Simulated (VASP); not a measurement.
# Al in VASP: a series of runs

Al is run at these levels: PBE; tasks: single point.

All numbers are computed with VASP 6.6.1; they aren't measurements. Logs are shortened: lines on timing, memory, paths and dates and some standing lists are left out, and cuts for length are marked.

## Step 1: The cell of the first run

It takes space group Immm (No. 71, orthorhombic). The conventional cell has a = 2.824 Å, b = 2.893 Å, c = 4.042 Å, α = 90.00°, β = 90.00°, γ = 90.00°. Within 3.7 Å of Al (site symmetry mmm) lie 12 Al at 2.82 to 2.89 Å.

## Step 2: Single point, PBE

The input, INCAR:

```
SYSTEM = Al
ALGO = Normal ; EDIFF = 1E-6
ENCUT = 520 ; GGA = PE
ISIF = 2 ; ISMEAR = 0
LASPH = .True. ; LCHARG = .True.
LELF = .True. ; LREAL = .False.
LVHAR = .True. ; LWAVE = .False.
NBANDS = 8 ; NELM = 80
PREC = Accurate ; SIGMA = 0.1
```

The input, KPOINTS:

```
k-points
0
Gamma
  8 8 8
  0 0 0
```

The input, POSCAR:

```
Al
1.0
   -1.4122212770      1.4464334592      2.0212238807
    1.4122212770     -1.4464334592      2.0212238807
    1.4122212770      1.4464334592     -2.0212238807
Al
1
Direct
    0.5000000000      0.5000000000      0.0000000000
```

Potentials or basis: VASP PAW PBE potentials, release 64 (Al).

Command:

```bash
cat potpaw_PBE.64/Al/POTCAR > POTCAR
mpirun -np 1 vasp_std > vasp.out
```

OUTCAR:

```text
SYSTEM = Al
   EDIFF = 1E-6
   ENCUT = 520
   GGA = PE
   ISIF = 2
   ISMEAR = 0
   LASPH = .True.
   LREAL = .False.
   NELM = 80
   PREC = Accurate

 ion  position               nearest neighbor table
   1  0.500  0.500  0.000-

  LATTYP: Found a body centered orthorhombic cell.
 ALAT       =     2.8244425540
 B/A-ratio  =     1.0242257943
 C/A-ratio  =     1.4312373802

  Lattice vectors:

 A1 = (  -1.4122212770,   1.4464334592,   2.0212238807)
 A2 = (   1.4122212770,  -1.4464334592,   2.0212238807)
 A3 = (   1.4122212770,   1.4464334592,  -2.0212238807)

Analysis of symmetry for initial positions (statically):
=====================================================================
 Subroutine PRICEL returns:
 Original cell was already a primitive cell.

 Routine SETGRP: Setting up the symmetry group for a
 body centered orthorhombic supercell.

 Subroutine GETGRP returns: Found  8 space group operations
 (whereof  8 operations were pure point group operations)
 out of a pool of  8 trial point group operations.

The static configuration has the point symmetry D_2h.

Analysis of symmetry for dynamics (positions and initial velocities):
=====================================================================
 Subroutine PRICEL returns:
 Original cell was already a primitive cell.

 Routine SETGRP: Setting up the symmetry group for a
 body centered orthorhombic supercell.

 Subroutine GETGRP returns: Found  8 space group operations
 (whereof  8 operations were pure point group operations)
 out of a pool of  8 trial point group operations.

The dynamic configuration has the point symmetry D_2h.

 Subroutine INISYM returns: Found  8 space group operations
 (whereof  8 operations are pure point group operations),
 and found     1 'primitive' translations

----------------------------------------------------------------------------------------

                                     Primitive cell

  volume of cell :      16.5149

  direct lattice vectors                    reciprocal lattice vectors
    -1.412221277  1.446433459  2.021223881     0.000000000  0.345677844  0.247374873
     1.412221277 -1.446433459  2.021223881     0.354052165  0.000000000  0.247374873
     1.412221277  1.446433459 -2.021223881     0.354052165  0.345677844  0.000000000

  length of vectors
     2.858650847  2.858650847  2.858650847     0.425073523  0.431911175  0.494819267

  position of ions in fractional coordinates (direct lattice)
     0.500000000  0.500000000  0.000000000

  ion indices of the primitive-cell ions
   primitive index   ion index
                 1           1

----------------------------------------------------------------------------------------

 KPOINTS: k-points

Automatic generation of k-mesh.
 Grid dimensions read from file:
 generate k-points for:    8    8    8

 Generating k-lattice:

  Cartesian coordinates                     Fractional coordinates (reciprocal lattice)
     0.000000000  0.043209731  0.030921859     0.125000000  0.000000000 -0.000000000
     0.044256521  0.000000000  0.030921859     0.000000000  0.125000000 -0.000000000
     0.044256521  0.043209731  0.000000000    -0.000000000  0.000000000  0.125000000

  Length of vectors
     0.053134190  0.053988897  0.061852408

  Shift w.r.t. Gamma in fractional coordinates (k-lattice)
     0.000000000  0.000000000  0.000000000

 Subroutine IBZKPT returns following result:
 ===========================================

 Found     95 irreducible k-points:

 Following reciprocal coordinates:
            Coordinates               Weight
  0.000000  0.000000  0.000000      1.000000
  0.125000  0.000000  0.000000      4.000000
  0.250000  0.000000  0.000000      4.000000
  0.375000  0.000000  0.000000      4.000000
  0.500000  0.000000  0.000000      2.000000
  0.000000  0.125000 -0.000000      4.000000
[... 16 lines left out ...]
  0.125000  0.375000 -0.000000      8.000000
  0.250000  0.375000 -0.000000      8.000000
 [... further k-points ...]
   k-points           NKPTS =     95   k-points in BZ     NKDIM =     95   number of bands    NBANDS=      8
   number of dos      NEDOS =    301   number of ions     NIONS =      1
   total plane-waves  NPLWV =  13824
   dimension x,y,z NGX =    24 NGY =   24 NGZ =   24
   dimension x,y,z NGXF=    48 NGYF=   48 NGZF=   48
   ions per type =               1
   NGX,Y,Z   is equivalent  to a cutoff of  13.96, 13.96, 13.96 a.u.
   NGXF,Y,Z  is equivalent  to a cutoff of  27.91, 27.91, 27.91 a.u.
 SYSTEM =  Al
   PREC   = accura    normal or accurate (medium, high low for compatibility)
   ISTART =      0    job   : 0-new  1-cont  2-samecut
   ICHARG =      2    charge: 1-file 2-atom 10-const
   ISPIN  =      1    spin polarized calculation?
   LNONCOLLINEAR =      F non collinear calculations
   LSORBIT =      F    spin-orbit coupling
   LASPH  =      T    aspherical Exc in radial PAW
   ENCUT  =  520.0 eV  38.22 Ry    6.18 a.u.   5.32  5.32  5.32*2*pi/ulx,y,z
   NELM   =     80;   NELMIN=  2; NELMDL= -5     # of ELM steps
   EDIFF  = 0.1E-05   stopping-criterion for ELM
   LREAL  =      F    real-space projection
   EDIFFG = 0.1E-04   stopping-criterion for IOM
   NSW    =      0    number of steps for IOM
   IBRION =     -1    ionic relax: 0-MD 1-quasi-New 2-CG
   NFREE  =      0    steps in history (QN), initial steepest desc. (CG)
   ISIF   =      2    stress and relaxation
   ISYM   =      2    0-nonsym 1-usesym 2-fastsym
   POTIM  = 0.5000    time-step for ionic-motion
   TEBEG  =    0.0;   TEEND  =   0.0 temperature during run
   PSTRESS=    0.0 pullay stress
   NELECT =       3.0000    total number of electrons
   NUPDOWN=      -1.0000    fix difference up-down
   EMIN   =  10.00;   EMAX   =-10.00  energy-range for DOS
   EFERMI =   0.00;   METHOD = LEGACY
   ISMEAR =     0;   SIGMA  =   0.10  broadening in eV -4-tet -1-fermi 0-gaus
   EFERMI_NEDOS =   21; number of points for ismear=-14 and -15
   IALGO  =     38    algorithm
   IMIX   =      4    mixing-type and parameters
     AMIX     =   0.40;   BMIX     =  1.00
     AMIX_MAG =   1.60;   BMIX_MAG =  1.00
  volume/ion in A,a.u.               =      16.51       111.45
  Fermi-wavevector in a.u.,A,eV,Ry     =   0.927164  1.752087 11.696026  0.859634
  Thomas-Fermi vector in A             =   2.053205
   LORBIT       =      0    0 simple, 1 ext, 2 COOP (PROOUT), +10 PAW based schemes
   GGA     = PE    functional components
   LHFCALC =     F    Hartree Fock is set to
   AEXX    =    0.0000 exact exchange contribution
   IVDW    =     0    specifies the selected vdW correction
   LEPSILON=     F    determine dielectric tensor
   LRPA    =     F    only Hartree local field effects (RPA)
 non-spin polarized calculation
 Gauss-broadening in eV      SIGMA  =   0.10
  energy-cutoff  :      520.00
  volume of cell :       16.51
 maximum number of plane-waves:       457
 NGX is ok and might be reduce to    24

 number of electron       3.0000000 magnetization

 Free energy of the ion-electron system (eV)
  ---------------------------------------------------
  ext. energy  EPLUGINS =         0.00000000
  ---------------------------------------------------
  free energy    TOTEN  =        -3.74213755 eV

  energy without entropy =       -3.74031900  energy(sigma->0) =       -3.74122827

 E-fermi :   7.9357     XC(G=0): -10.1919

 val. band max:        7.9182283966   @ k =  -0.3750  -0.2500   0.1250
 cond. band min:       7.9987704295   @ k =   0.2500   0.1250   0.1250
 fundamental gap:      0.0805420329
 Fermi energy:         7.9357211510

 k-point     1 :       0.0000    0.0000    0.0000
  band No.  band energies     occupation
      1      -3.1365      2.00000
      2      20.2336      0.00000
      3      20.5916      0.00000
      4      20.9891      0.00000
      5      21.6844      0.00000
      6      22.0171      0.00000
      7      22.5083      0.00000
      8      24.5365      0.00000

 k-point     2 :       0.1250    0.0000    0.0000
  band No.  band energies     occupation
      1      -2.7192      2.00000
      2      16.0213      0.00000
      3      19.5615      0.00000
      4      20.0578      0.00000
      5      22.7393      0.00000
      6      23.4772      0.00000
      7      23.9858      0.00000
      8      25.6756      0.00000

 k-point     3 :       0.2500    0.0000    0.0000
  band No.  band energies     occupation
      1      -1.4745      2.00000
      2      11.2089      0.00000
      3      18.8412      0.00000
      4      19.2827      0.00000
      5      22.4698      0.00000
      6      22.7591      0.00000
      7      22.9327      0.00000
      8      26.5584      0.00000

 k-point     4 :       0.3750    0.0000    0.0000
  band No.  band energies     occupation
      1       0.5766      2.00000
      2       6.9663      2.00000
      3      18.7847      0.00000
      4      19.1652      0.00000
      5      20.7637      0.00000
      6      21.0158      0.00000
      7      22.5783      0.00000
      8      24.8061      0.00000

 k-point     5 :       0.5000    0.0000    0.0000
  band No.  band energies     occupation
      1       3.3403      2.00000
      2       3.4675      2.00000
      3      19.3752      0.00000
      4      19.4776      0.00000
      5      19.6953      0.00000
      6      19.7902      0.00000
      7      23.2740      0.00000
      8      23.4106      0.00000
[... 177 lines left out ...]
 k-point    22 :       0.0000    0.3750   -0.0000
  band No.  band energies     occupation
      1       0.6949      2.00000
      2       7.2885      2.00000
      3      18.4512      0.00000
      4      18.7894      0.00000
      5      20.5002      0.00000
      6      20.7370      0.00000
      7      22.2757      0.00000
      8      24.5633      0.00000

 k-point    23 :       0.1250    0.3750   -0.0000
  band No.  band energies     occupation
      1       1.9223      2.00000
      2       6.3458      2.00000
      3      14.4548      0.00000
      4      17.9081      0.00000
      5      19.7552      0.00000
      6      21.7123      0.00000
      7      24.5756      0.00000
      8      27.3465      0.00000

 k-point    24 :       0.2500    0.3750   -0.0000
  band No.  band energies     occupation
      1       3.9294      2.00000
      2       6.1515      2.00000
      3      10.3610      0.00000
      4      15.8732      0.00000
      5      17.6922      0.00000
      6      25.4079      0.00000
      7      27.4110      0.00000
      8      28.8759      0.00000

 [... further k-points ...]

------------------------ aborting loop because EDIFF is reached ----------------------------------------

  FORCE on cell =-STRESS in cart. coord.  units (eV):
  Direction    XX          YY          ZZ          XY          YZ          ZX
  --------------------------------------------------------------------------------------
  -------------------------------------------------------------------------------------
  Total        0.0997347     -0.0127798     -0.0760672     -0.0000000      0.0000000      0.0000000
  in kB        9.6756706     -1.2398214     -7.3795906     -0.0000000      0.0000000      0.0000000
  external PRESSURE =       0.3520862 kB  Pullay stress =       0.0000000 kB

 VOLUME and BASIS-vectors are now :
 -----------------------------------------------------------------------------
  energy-cutoff  :      520.00
  volume of cell :       16.51
      direct lattice vectors                 reciprocal lattice vectors
    -1.412221277  1.446433459  2.021223881     0.000000000  0.345677844  0.247374873
     1.412221277 -1.446433459  2.021223881     0.354052165  0.000000000  0.247374873
     1.412221277  1.446433459 -2.021223881     0.354052165  0.345677844  0.000000000

 POSITION                                       TOTAL-FORCE (eV/Angst)
 -----------------------------------------------------------------------------------
      0.00000      0.00000      2.02122        -0.000000     -0.000000      0.000000
 -----------------------------------------------------------------------------------
    total drift:                                0.000000     -0.000000      0.000000

  FREE ENERGIE OF THE ION-ELECTRON SYSTEM (eV)
  ---------------------------------------------------
  free  energy   TOTEN  =        -3.7421375469 eV

  energy  without entropy=       -3.7403189960  energy(sigma->0) =       -3.74122827
```

It took 6.4 s on 1 thread of Intel Xeon Platinum 8488C (Sapphire Rapids), shared host; peak memory 0.13 GiB.

What came out:

* Free energy: -3.7421 eV
* Pressure: 0.0 GPa
* Band gap on the k mesh: zero (an odd number of electrons rules out a gap without spin polarisation)

## Step 3: Single point, PBE

The input, INCAR:

```
PREC = Accurate
ENCUT = 520
EDIFF = 1E-6
ISMEAR = 0
SIGMA = 0.2
LREAL = False
LASPH = True
NELM = 100
ALGO = Normal
ISIF = 2
LWAVE = False
LCHARG = False
GGA = PE
NBANDS = 14
```

The input, KPOINTS:

```
Automatic mesh
0
Gamma
  8 4 4
```

The input, POSCAR:

```
Al
1.0
    0.0037626076     -0.0023027553      2.8244391090
    2.0501008528     -4.5287289679     -0.0055801255
    2.8974346775      5.0079525072     -0.0000847224
Al
4
Direct
    0.7500199784     -0.0000095673     -0.0000137237
    0.7499939673      1.0000076290      0.5000102109
    0.2499687925      0.4999992696      1.0000060611
    0.2500172617      0.5000026688      0.4999974518
```

Potentials or basis: VASP PAW PBE potentials, release 64 (Al).

Command:

```bash
cat potpaw_PBE.64/Al/POTCAR > POTCAR
mpirun -np 1 vasp_std > vasp.out
```

Wall time 33 s (1 thread of Intel Xeon Platinum 8488C (Sapphire Rapids), shared host); peak memory 0.2 GiB.

The run converged. Its results:

```yaml
Free_energy: -15.0387 eV
Pressure: -0.1 GPa
Band_gap_on_the_k_mesh: zero (bands 6 and 7 overlap by 3.94 eV)
```

Stress tensor (GPa, compression positive):
```
-0.10  0.08 -0.01
 0.08 -0.01  0.01
-0.01  0.01 -0.09
```

Levels at points of the mesh, in eV from the Fermi level:
| k point | band 2 | band 3 | band 4 | band 5 | band 6 | band 7 | band 8 | band 9 | band 10 | band 11 |
| --- | --- | --- | --- | --- | --- | --- | --- | --- | --- | --- |
| (0.00, 0.00, 0.00) | -4.69 | -4.68 | -4.56 | -4.56 | -2.96 | -1.63 | 5.13 | 5.19 | 5.99 | 9.07 |
| (0.50, 0.00, 0.00) | -6.60 | -0.95 | -0.95 | -0.80 | -0.80 | 0.14 | 0.14 | 1.07 | 1.07 | 1.31 |
| (0.00, 0.50, 0.00) | -8.91 | -6.81 | -6.81 | 1.11 | 1.11 | 2.61 | 2.61 | 7.06 | 7.06 | 7.40 |
| (0.50, 0.50, 0.00) | -4.56 | -4.26 | -4.26 | -2.95 | -2.95 | -1.63 | -1.63 | 5.23 | 5.23 | 5.56 |
| (0.00, 0.00, 0.50) | -9.50 | -5.10 | -5.10 | -1.01 | -1.01 | 3.19 | 3.19 | 3.59 | 3.59 | 7.42 |
| (0.00, 0.50, 0.50) | -9.50 | -5.10 | -5.10 | -1.01 | -1.01 | 3.18 | 3.18 | 3.59 | 3.59 | 7.42 |
| (0.50, 0.00, 0.50) | -5.00 | -5.00 | -5.00 | -0.71 | -0.71 | -0.70 | -0.70 | 3.49 | 3.49 | 3.50 |
| (0.50, 0.50, 0.50) | -5.00 | -5.00 | -5.00 | -0.71 | -0.71 | -0.70 | -0.70 | 3.50 | 3.50 | 3.50 |

## Step 4: Single point, PBE

The input, INCAR:

```
SYSTEM = Al
  PREC = Accurate
  ENCUT = 520
  EDIFF = 1E-7
  ISMEAR = 0
  SIGMA = 0.1
  LREAL = .FALSE.
  LASPH = .TRUE.
  NELM = 80
  ALGO = Fast
  ISIF = 2
  LWAVE = .FALSE.
  LCHARG = .TRUE.
  GGA = PE
  LELF = .TRUE.
  LVHAR = .TRUE.
  NBANDS = 8
```

The input, KPOINTS:

```
Automatic mesh
0
G
  26 26 26
  0 0 0
```

The input, POSCAR:

```
Al
1.0
   -1.4284835314      1.4286841243      2.0206707968
    1.4284835314     -1.4286841243      2.0206707968
    1.4284835314      1.4286841243     -2.0206707968
Al
1
Direct
    0.5000000000      0.5000000000      0.0000000000
```

Command:

```bash
cat potpaw_PBE.64/Al/POTCAR > POTCAR
mpirun -np 1 vasp_std > vasp.out
```

It took 2.7 min on 1 thread of Intel Xeon Platinum 8488C (Sapphire Rapids), shared host; peak memory 0.38 GiB.

The run converged. Its results:

- Free energy: -3.7481 eV
- Pressure: 0.0 GPa
- Band gap on the k mesh: zero (an odd number of electrons rules out a gap without spin polarisation)

Levels at points of the mesh, in eV from the Fermi level:
```tsv
k point	band 1	band 2	band 3	band 4
(0.00, 0.00, 0.00)	-11.15	12.61	12.61	12.61
(0.50, 0.00, 0.00)	-4.61	-4.39	11.40	11.40
(0.00, 0.50, 0.00)	-4.61	-4.39	11.40	11.40
(0.50, 0.50, 0.00)	-2.94	-1.61	5.25	5.58
(0.50, 0.50, 0.50)	-2.94	-1.62	5.25	5.58
```

## Step 5: Overview

| cell | k mesh | smearing | gap on the mesh (eV) | pressure (GPa) |
| --- | --- | --- | --- | --- |
| a = 2.859 Å, angles 120.8, 119.2, 90.0°, 1 atom, atomic positions A | 8 × 8 × 8 | gaussian 0.1 eV | none | 0.0 |
| a = 2.824, b = 4.971, c = 5.786 Å, angles 125.6, 90.0, 90.0°, 4 atoms, atomic positions B | 8 × 4 × 4 | gaussian 0.2 eV | none | -0.1 |
| a = 2.857 Å, angles 120.0, 120.0, 90.0°, 1 atom, atomic positions A | 26 × 26 × 26 | gaussian 0.1 eV | none | 0.0 |

Alike in all rows: task single point; level PBE; potentials or basis VASP PAW PBE potentials, release 64 (Al); no spin polarisation; cutoff (eV) 520.

Absolute energies hang on the potentials; compare differences alone.

The gap in the log of VASP goes by the Fermi energy; the results here count the filled bands.